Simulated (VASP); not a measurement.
# MoS2 in VASP: a series of runs, part 2 of 2

VASP 6.6.1. Earlier steps stand in the parts before.

## 3. Single point, PBE

INCAR reads:

```
SYSTEM = MoS2
ALGO     = Normal         ! electronic algorithm
EDIFF    = 1E-6           ! SCF threshold, eV
ENCUT    = 400            ! plane-wave cutoff, eV
GGA      = PE             ! functional
GGA_COMPAT= .FALSE.      
ISIF     = 2              ! what is computed and relaxed
ISMEAR   = 0              ! smearing method
LASPH    = .TRUE.         ! aspherical terms in the spheres
LCHARG   = .TRUE.         ! write CHGCAR
LELF     = .TRUE.         ! ELF
LREAL    = .FALSE.        ! projectors in reciprocal space
LVHAR    = .TRUE.       
LWAVE    = .FALSE.        ! write WAVECAR
NBANDS   = 20             ! bands
NELM     = 120            ! most SCF steps
NELMDL   = -8           
PREC     = Accurate       ! precision mode
SIGMA    = 0.01           ! smearing width, eV
```

KPOINTS reads:

```
k-points
0
G
  9 9 1
  0 0 0
```

POSCAR reads:

```
MoS2
1.0
    3.1600000000      0.0000000000      0.0000000000
   -1.5800000000      2.7366402760      0.0000000000
    0.0000000000      0.0000000000     18.0000000000
Mo S
1 2
Direct
    0.3333333333      0.6666666667      0.5000000000
    0.6666666667      0.3333333333      0.5881111111
    0.6666666667      0.3333333333      0.4118888889
```

Potentials or basis: VASP PAW PBE potentials, release 64 (Mo_sv, S).

Started as:

```console
cat potpaw_PBE.64/Mo_sv/POTCAR potpaw_PBE.64/S/POTCAR > POTCAR
mpirun -np 1 vasp_std > vasp.out
```

OUTCAR:

```text
SYSTEM = MoS2
   EDIFF = 1E-6
   ENCUT = 400
   GGA = PE
   ISIF = 2
   ISMEAR = 0
   LASPH = .TRUE.
   LREAL = .FALSE.
   NELM = 120
   NELMDL = -8
   PREC = Accurate

 ion  position               nearest neighbor table
   1  0.333  0.667  0.500-   2 2.42   3 2.42   2 2.42   3 2.42   2 2.42   3 2.42
   2  0.667  0.333  0.588-   1 2.42   1 2.42   1 2.42
   3  0.667  0.333  0.412-   1 2.42   1 2.42   1 2.42

  LATTYP: Found a hexagonal cell.
 ALAT       =     3.1600000000
 C/A-ratio  =     5.6962025316

  Lattice vectors:

 A1 = (   3.1600000000,   0.0000000000,   0.0000000000)
 A2 = (  -1.5800000000,   2.7366402760,   0.0000000000)
 A3 = (   0.0000000000,   0.0000000000,  18.0000000000)

Analysis of symmetry for initial positions (statically):
=====================================================================
 Subroutine PRICEL returns:
 Original cell was already a primitive cell.

 Routine SETGRP: Setting up the symmetry group for a
 hexagonal supercell.

 Subroutine GETGRP returns: Found 12 space group operations
 (whereof 12 operations were pure point group operations)
 out of a pool of 24 trial point group operations.

The static configuration has the point symmetry D_3h.

Analysis of symmetry for dynamics (positions and initial velocities):
=====================================================================
 Subroutine PRICEL returns:
 Original cell was already a primitive cell.

 Routine SETGRP: Setting up the symmetry group for a
 hexagonal supercell.

 Subroutine GETGRP returns: Found 12 space group operations
 (whereof 12 operations were pure point group operations)
 out of a pool of 24 trial point group operations.

The dynamic configuration has the point symmetry D_3h.

[... 99 lines left out ...]
   NUPDOWN=      -1.0000    fix difference up-down
   EMIN   =  10.00;   EMAX   =-10.00  energy-range for DOS
   EFERMI =   0.00;   METHOD = LEGACY
   ISMEAR =     0;   SIGMA  =   0.01  broadening in eV -4-tet -1-fermi 0-gaus
   EFERMI_NEDOS =   21; number of points for ismear=-14 and -15
   IALGO  =     38    algorithm
   IMIX   =      4    mixing-type and parameters
     AMIX     =   0.40;   BMIX     =  1.00
     AMIX_MAG =   1.60;   BMIX_MAG =  1.00
  volume/ion in A,a.u.               =      51.89       350.15
  Fermi-wavevector in a.u.,A,eV,Ry     =   0.901585  1.703749 11.059579  0.812856
  Thomas-Fermi vector in A             =   2.024684
   LORBIT       =      0    0 simple, 1 ext, 2 COOP (PROOUT), +10 PAW based schemes
   GGA     = PE    functional components
   LHFCALC =     F    Hartree Fock is set to
   AEXX    =    0.0000 exact exchange contribution
   IVDW    =     0    specifies the selected vdW correction
   LEPSILON=     F    determine dielectric tensor
   LRPA    =     F    only Hartree local field effects (RPA)
 non-spin polarized calculation
 Gauss-broadening in eV      SIGMA  =   0.01
  energy-cutoff  :      400.00
  volume of cell :      155.66
 maximum number of plane-waves:      2849
 NGX is ok and might be reduce to    24
   NGX = 11   NGY = 11   NGZ = 59

 number of electron      25.9999999 magnetization

 Free energy of the ion-electron system (eV)
  ---------------------------------------------------
  ext. energy  EPLUGINS =         0.00000000
  ---------------------------------------------------
  free energy    TOTEN  =       -21.83951646 eV

  energy without entropy =      -21.83951646  energy(sigma->0) =      -21.83951646

 E-fermi :  -1.4094     XC(G=0):  -4.2914

 val. band max:       -1.4906742777   @ k =   0.3333   0.3333   0.0000
 cond. band min:       0.3002181391   @ k =   0.3333   0.3333   0.0000
 fundamental gap:      1.7908924168
 Fermi energy:        -1.4094186082

 k-point     1 :       0.0000    0.0000    0.0000
  band No.  band energies     occupation
      1     -62.3550      2.00000
      2     -36.5075      2.00000
      3     -36.2727      2.00000
      4     -36.2727      2.00000
      5     -15.5897      2.00000
      6     -14.3534      2.00000
[... 265 lines left out ...]
     19       6.0521      0.00000
     20       8.1159      0.00000

------------------------ aborting loop because EDIFF is reached ----------------------------------------

  FORCE on cell =-STRESS in cart. coord.  units (eV):
  Direction    XX          YY          ZZ          XY          YZ          ZX
  --------------------------------------------------------------------------------------
  -------------------------------------------------------------------------------------
  Total        0.2889781      0.2889781     -1.0195076      0.0000000     -0.0000000      0.0000000
  in kB        2.9743918      2.9743918    -10.4935813      0.0000000     -0.0000000      0.0000000
  external PRESSURE =      -1.5149326 kB  Pullay stress =       0.0000000 kB

 VOLUME and BASIS-vectors are now :
 -----------------------------------------------------------------------------
  energy-cutoff  :      400.00
  volume of cell :      155.66
      direct lattice vectors                 reciprocal lattice vectors
     3.160000000  0.000000000  0.000000000     0.316455696  0.182705781  0.000000000
    -1.580000000  2.736640276  0.000000000     0.000000000  0.365411563  0.000000000
     0.000000000  0.000000000 18.000000000     0.000000000  0.000000000  0.055555556

 POSITION                                       TOTAL-FORCE (eV/Angst)
 -----------------------------------------------------------------------------------
     -0.00000      1.82443      9.00000        -0.000000     -0.000000      0.000000
      1.58000      0.91221     10.58600         0.000000      0.000000     -0.282611
      1.58000      0.91221      7.41400         0.000000      0.000000      0.282611
 -----------------------------------------------------------------------------------
    total drift:                                0.000000     -0.000000     -0.000000

  FREE ENERGIE OF THE ION-ELECTRON SYSTEM (eV)
  ---------------------------------------------------
  free  energy   TOTEN  =       -21.8395164587 eV

  energy  without entropy=      -21.8395164587  energy(sigma->0) =      -21.83951646
```

stdout:

```text
POSCAR found type information on POSCAR MoS
 POSCAR found :  2 types and       3 ions
 scaLAPACK will be used
 LDA part: xc-table for (Slater+PW92), standard interpolation
 POSCAR, INCAR and KPOINTS ok, starting setup
 FFT: planning ... GRIDC
 FFT: planning ... GRID_SOFT
 FFT: planning ... GRID
 WAVECAR not read
 entering main loop
```

It took 38 s on 1 thread of Intel Xeon Platinum 8375C at 2.90GHz (Ice Lake), shared host; peak memory 0.22 GiB.

What came out:

- Free energy: -21.8395 eV
- Largest force: 0.283 eV/Å
- Band gap on the k mesh: 1.79 eV, direct

Forces on the atoms (eV/Å):
```
Mo   0.000  0.000  0.000
S    0.000  0.000 -0.283
S    0.000  0.000  0.283
```

Levels at points of the mesh, in eV from the valence-band top:
| k point | band 10 | band 11 | band 12 | band 13 | band 14 | band 15 | band 16 | band 17 |
| --- | --- | --- | --- | --- | --- | --- | --- | --- |
| (0.00, 0.00, 0.00) | -1.91 | -1.39 | -1.39 | -0.16 | 2.79 | 2.79 | 2.98 | 2.98 |

## 4. Single point, PBE

INCAR reads:

```
SYSTEM = MoS2
  ALGO = Normal
  EDIFF = 1E-6
  ENCUT = 400
  GGA = PE
  GGA_COMPAT = .FALSE.
  ISIF = 2
  ISMEAR = 0
  LASPH = .TRUE.
  LCHARG = .FALSE.
  LREAL = .FALSE.
  LWAVE = .FALSE.
  NBANDS = 20
  NELM = 120
  NELMDL = -8
  PREC = Accurate
  SIGMA = 0.01
```

KPOINTS reads:

```
k-points
0
G
  12 12 1
  0 0 0
```

POSCAR is that of step 3.

Started as:

```console
cat potpaw_PBE.64/Mo_sv/POTCAR potpaw_PBE.64/S/POTCAR > POTCAR
mpirun -np 1 vasp_std > vasp.out
```

It took 53 s on 1 thread of Intel Xeon Platinum 8375C at 2.90GHz (Ice Lake), shared host; peak memory 0.24 GiB.

Results (log left out):

* Free energy: -21.8396 eV
* Largest force: 0.283 eV/Å
* Band gap on the k mesh: 1.79 eV, direct

Forces on the atoms (eV/Å):
```
Mo   0.000  0.000  0.000
S    0.000  0.000 -0.283
S    0.000  0.000  0.283
```

Levels at points of the mesh, in eV from the valence-band top:
| k point | band 9 | band 10 | band 11 | band 12 | band 13 | band 14 | band 15 | band 16 | band 17 | band 18 |
| --- | --- | --- | --- | --- | --- | --- | --- | --- | --- | --- |
| (0.00, 0.00, 0.00) | -2.48 | -1.91 | -1.39 | -1.39 | -0.16 | 2.79 | 2.79 | 2.98 | 2.98 | 5.32 |
| (0.50, 0.00, 0.00) | -4.08 | -3.08 | -2.00 | -0.88 | -0.66 | 2.33 | 2.80 | 3.84 | 4.26 | 6.17 |

## 5. Summary

```csv
k mesh,gap on the mesh (eV),largest force (eV/Å)
6 × 6 × 1,1.79,0.28
9 × 9 × 1,1.79,0.28
12 × 12 × 1,1.79,0.28
```

Alike in all rows: task single point; level PBE; potentials or basis VASP PAW PBE potentials, release 64 (Mo_sv, S); no spin polarisation; cell as given; cutoff (eV) 400; smearing gaussian 0.01 eV.

On the cell as given the gap runs from 1.79 eV (PBE) to 1.79 eV (PBE); the meshes differ, which moves gaps too.

Absolute energies hang on the potentials; compare differences alone.
